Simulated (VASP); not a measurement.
A run of VASP 6.6.1:

INCAR

```
  PREC = Accurate
  ENCUT = 520
  EDIFF = 1E-6
  ISMEAR = 0
  SIGMA = 0.05
  LREAL = F
  LASPH = T
  NELM = 120
  ALGO = Normal
  ISIF = 2
  LWAVE = F
  LCHARG = F
  GGA = PS
  NBANDS = 40
  GGA_COMPAT = F
```

KPOINTS

```
Automatic mesh
0
Gamma
  4 4 4
```

POSCAR

```
Si4O7
1.0
    5.0280710683      0.0000000000      0.0000000000
    0.0000000000      5.0280710683      0.0000000000
    0.0000000000      0.0000000000      7.0088699743
Si O
4 7
Direct
    0.2980688188      0.2980688188      0.0000000000
    0.2019311812      0.7980688188      0.2500000000
    0.7019311812      0.7019311812      0.5000000000
    0.7980688188      0.2019311812      0.7500000000
    0.3980464015      0.7395636083      0.4283767439
    0.7604363917      0.8980464015      0.6783767439
    0.6019535985      0.2604363917      0.9283767439
    0.7395636083      0.3980464015      0.5716232561
    0.8980464015      0.7604363917      0.3216232561
    0.2749511982      0.6386949089     -0.0026124694
    0.1019535985      0.2395636083      0.8216232561
```

Potentials or basis: VASP PAW PBE potentials, release 64 (Si, O).

Command:

```console
$ cat potpaw_PBE.64/Si/POTCAR potpaw_PBE.64/O/POTCAR > POTCAR
$ mpirun -np 1 vasp_std > vasp.out
```

Hardware: 1 thread of Oxide Virtual Turin-like Processor, on a shared host.

Question: How long does it take, and how much memory?

Answer: Wall time 7 min on 1 thread of Oxide Virtual Turin-like Processor, with other jobs on the host, peak memory 0.34 GiB. Counts: scf iterations 16, k points 36.
